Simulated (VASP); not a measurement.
# TaS2 in VASP: single point with HSE06

Aim: the single point of TaS2 with HSE06.

All numbers are computed with VASP 6.6.1; they aren't measurements. Logs are shortened: lines on timing, memory, paths and dates and some standing lists are left out, and cuts for length are marked.

### Step 1. The cell of the first run

The cell holds a slab with vacuum, 3 atoms: a = 3.290 Å, b = 3.290 Å, c = 25.900 Å, α = 90.00°, β = 90.00°, γ = 120.00°.

### Step 2. Single point, HSE06

File POSCAR:

```
TaS2
1.0
    3.2901700926      0.0000000000      0.0000000000
   -1.6450850463      2.8493708830      0.0000000000
    0.0000000000      0.0000000000     25.9000000000
S Ta
2 1
Direct
    0.6666666667      0.3333333333      0.2969401180
    0.6666666667      0.3333333333      0.4184276170
    0.3333333333      0.6666666667      0.3577195400
```

File INCAR.step1:

```
PREC = Accurate ; ENCUT = 400
EDIFF = 1E-5 ; ISMEAR = 0
SIGMA = 0.04 ; LREAL = F
LASPH = T ; NELM = 120
ALGO = Normal ; ISIF = 2
LWAVE = T ; LDIPOL = T
IDIPOL = 3 ; DIPOL = 0.5 0.5 0.358
NBANDS = 18 ; GGA = PE
GGA_COMPAT = F ; NELMDL = -8
```

File INCAR.step2:

```
PREC = Accurate ; ENCUT = 400
EDIFF = 1E-6 ; ISMEAR = 0
SIGMA = 0.04 ; LREAL = F
LASPH = T ; NELM = 120
ALGO = Normal ; ISIF = 2
LWAVE = F ; LCHARG = T
LDIPOL = T ; IDIPOL = 3
DIPOL = 0.5 0.5 0.358 ; GGA = PE
LHFCALC = T ; HFSCREEN = 0.2079
PRECFOCK = Normal ; LELF = T
LVHAR = T ; LVACPOTAV = T
NBANDS = 18 ; ISTART = 1
GGA_COMPAT = F
```

File KPOINTS:

```
Automatic mesh
0
Gamma
  6 6 1
```

Potentials or basis: VASP PAW PBE potentials, release 64 (S, Ta_pv).

Started as:

```bash
cat potpaw_PBE.64/S/POTCAR potpaw_PBE.64/Ta_pv/POTCAR > POTCAR
cp INCAR.step1 INCAR
mpirun -np 1 vasp_std > vasp.out
cp INCAR.step2 INCAR
mpirun -np 1 vasp_std > vasp.out
```

OUTCAR:

```text
PREC = Accurate
   ENCUT = 400
   EDIFF = 1E-6
   ISMEAR = 0
   LREAL = F
   LASPH = T
   NELM = 120
   ISIF = 2
   GGA = PE
   LHFCALC = T
   HFSCREEN = 0.2079
   PRECFOCK = Normal
   ISTART = 1

 ion  position               nearest neighbor table
   1  0.667  0.333  0.297-   3 2.47   3 2.47   3 2.47
   2  0.667  0.333  0.418-   3 2.47   3 2.47   3 2.47
   3  0.333  0.667  0.358-   2 2.47   2 2.47   2 2.47   1 2.47   1 2.47   1 2.47

  LATTYP: Found a hexagonal cell.
 ALAT       =     3.2901700926
 C/A-ratio  =     7.8719334475

  Lattice vectors:

 A1 = (   3.2901700926,   0.0000000000,   0.0000000000)
 A2 = (  -1.6450850463,   2.8493708830,   0.0000000000)
 A3 = (   0.0000000000,   0.0000000000,  25.9000000000)

Analysis of symmetry for initial positions (statically):
=====================================================================
 Subroutine PRICEL returns:
 Original cell was already a primitive cell.

 Routine SETGRP: Setting up the symmetry group for a
 hexagonal supercell.

 Subroutine GETGRP returns: Found  6 space group operations
 (whereof  6 operations were pure point group operations)
 out of a pool of 24 trial point group operations.

The static configuration has the point symmetry C_3v.

Analysis of symmetry for dynamics (positions and initial velocities):
=====================================================================
 Subroutine PRICEL returns:
 Original cell was already a primitive cell.

 Routine SETGRP: Setting up the symmetry group for a
 hexagonal supercell.

 Subroutine GETGRP returns: Found  6 space group operations
 (whereof  6 operations were pure point group operations)
 out of a pool of 24 trial point group operations.

The dynamic configuration has the point symmetry C_3v.

 Subroutine INISYM returns: Found  6 space group operations
 (whereof  6 operations are pure point group operations),
 and found     1 'primitive' translations

----------------------------------------------------------------------------------------

                                     Primitive cell

  volume of cell :     242.8103

  direct lattice vectors                    reciprocal lattice vectors
[... 77 lines left out ...]
   ISIF   =      2    stress and relaxation
   ISYM   =      3    0-nonsym 1-usesym 2-fastsym
   POTIM  = 0.5000    time-step for ionic-motion
   TEBEG  =    0.0;   TEEND  =   0.0 temperature during run
   PSTRESS=    0.0 pullay stress
   NELECT =      23.0000    total number of electrons
   NUPDOWN=      -1.0000    fix difference up-down
   EMIN   =  10.00;   EMAX   =-10.00  energy-range for DOS
   EFERMI =   0.00;   METHOD = LEGACY
   ISMEAR =     0;   SIGMA  =   0.04  broadening in eV -4-tet -1-fermi 0-gaus
   EFERMI_NEDOS =   21; number of points for ismear=-14 and -15
   IALGO  =     38    algorithm
   IMIX   =      1    mixing-type and parameters
     AMIX     =   0.40;   BMIX     =  1.00
     AMIX_MAG =   1.60;   BMIX_MAG =  1.00
  volume/ion in A,a.u.               =      80.94       546.19
  Fermi-wavevector in a.u.,A,eV,Ry     =   0.746268  1.410243  7.577310  0.556917
  Thomas-Fermi vector in A             =   1.842050
   LORBIT       =      0    0 simple, 1 ext, 2 COOP (PROOUT), +10 PAW based schemes
   GGA     = PE    functional components
   LHFCALC =     T    Hartree Fock is set to
   PRECFOCK=normal    Normal, Fast or Accurate (Low or Medium for compatibility)
   ENCUT4O =  -1.0   cutoff for four orbital integrals eV
   NKREDX  =     1    reduce k-point grid by
   NKREDY  =     1    reduce k-point grid by
   NKREDZ  =     1    reduce k-point grid by
   AEXX    =    0.2500 exact exchange contribution
   HFSCREEN=    0.2079 screening length (either q_TF or 0.3 A-1)
   HFSCREENC=   0.2079 screening length for correlation (either q_TF or 0.3 A-1)
   ENCUTFOCK=  -1.0 apply spherical cutoff to Coloumb kernel
   IVDW    =     0    specifies the selected vdW correction
   LEPSILON=     F    determine dielectric tensor
   LRPA    =     F    only Hartree local field effects (RPA)
 non-spin polarized calculation
 Gauss-broadening in eV      SIGMA  =   0.04
  energy-cutoff  :      400.00
  volume of cell :      242.81
 maximum number of plane-waves:      4477
 NGX is ok and might be reduce to    24
  NGX = 18; NGY = 18; NGZ =140

 number of electron      22.9999995 magnetization

 dipolmoment           0.000000      0.000000     -0.000190 electrons x Angstroem

 Free energy of the ion-electron system (eV)
  ---------------------------------------------------
  ext. energy  EPLUGINS =         0.00000000
  ---------------------------------------------------
  free energy    TOTEN  =       -27.34294941 eV

  energy without entropy =      -27.33695632  energy(sigma->0) =      -27.33995286

 E-fermi :  -3.4659     XC(G=0):  -2.3603

 val. band max:       -3.5814205278   @ k =   0.1667   0.1667   0.0000
 cond. band min:      -3.4468169175   @ k =   0.3333   0.1667   0.0000
 fundamental gap:      0.1346036104
 Fermi energy:        -3.4658933856

 k-point     1 :       0.0000    0.0000    0.0000
  band No.  band energies     occupation
      1     -40.6123      2.00000
      2     -40.4472      2.00000
      3     -40.4472      2.00000
      4     -19.4908      2.00000
      5     -17.7736      2.00000
      6     -10.1705      2.00000
[... 124 lines left out ...]
      5     -17.0379      2.00000
      6      -9.4624      2.00000
[... 10 lines left out ...]
     17       4.2994      0.00000
     18       4.4702      0.00000

------------------------ aborting loop because EDIFF is reached ----------------------------------------

  FORCE on cell =-STRESS in cart. coord.  units (eV):
  Direction    XX          YY          ZZ          XY          YZ          ZX
  --------------------------------------------------------------------------------------
  -------------------------------------------------------------------------------------
  Total        0.4031613      0.4031613     -0.9156181     -0.0000000      0.0000000     -0.0000000
  in kB        2.6602495      2.6602495     -6.0416820     -0.0000000      0.0000000     -0.0000000
  external PRESSURE =      -0.2403943 kB  Pullay stress =       0.0000000 kB

 VOLUME and BASIS-vectors are now :
 -----------------------------------------------------------------------------
  energy-cutoff  :      400.00
  volume of cell :      242.81
      direct lattice vectors                 reciprocal lattice vectors
     3.290170093  0.000000000  0.000000000     0.303935654  0.175477332  0.000000000
    -1.645085046  2.849370883  0.000000000     0.000000000  0.350954664  0.000000000
     0.000000000  0.000000000 25.900000000     0.000000000  0.000000000  0.038610039

 POSITION                                       TOTAL-FORCE (eV/Angst)
 -----------------------------------------------------------------------------------
      1.64509      0.94979      7.69075        -0.000000      0.000000      0.290458
      1.64509      0.94979     10.83728         0.000000     -0.000000     -0.266317
     -0.00000      1.89958      9.26494        -0.000000     -0.000000     -0.024141
 -----------------------------------------------------------------------------------
    total drift:                               -0.000000     -0.000000     -0.000247

  FREE ENERGIE OF THE ION-ELECTRON SYSTEM (eV)
  ---------------------------------------------------
  free  energy   TOTEN  =       -27.3429494066 eV

  energy  without entropy=      -27.3369563170  energy(sigma->0) =      -27.33995286

 vacuum level on the upper side and lower side of the slab         2.522         2.526
```

OUTCAR.step1:

```text
PREC = Accurate
   ENCUT = 400
   EDIFF = 1E-5
   ISMEAR = 0
   LREAL = F
   LASPH = T
   NELM = 120
   ISIF = 2
[... 359 lines left out ...]
      1.64509      0.94979     10.83728         0.000000     -0.000000      0.175961
     -0.00000      1.89958      9.26494         0.000000      0.000000     -0.022382
 -----------------------------------------------------------------------------------
    total drift:                               -0.000000     -0.000000     -0.000253

  FREE ENERGIE OF THE ION-ELECTRON SYSTEM (eV)
  ---------------------------------------------------
  free  energy   TOTEN  =       -23.1827298340 eV

  energy  without entropy=      -23.1767323463  energy(sigma->0) =      -23.17973109

 vacuum level on the upper side and lower side of the slab         2.508         2.512
```

Run time: 33 min. Hardware: 1 thread of Oxide Virtual Turin-like, shared host; peak memory 0.38 GiB.

What came out:

```
Free energy            : -27.3429 eV
Largest force          : 0.290 eV/Å
Band gap on the k mesh : zero (an odd number of electrons rules out a gap without spin polarisation)
```

Forces in eV/Å, atoms in the order of the input:
```
S    0.000  0.000  0.290
S    0.000  0.000 -0.266
Ta   0.000  0.000 -0.024
```

Caveat: the k points lie up to 0.37 Å⁻¹ apart, too coarse for converged energies and pressures of a metal; the PAW data sets were made with another functional, which shifts forces and pressure a little; spin-orbit coupling is left out, which moves the levels of the heavy elements; an odd number of electrons without spin polarisation forces a metal; a magnetic or distorted state may lie lower.

The gap in the log of VASP goes by the Fermi energy; the results here count the filled bands.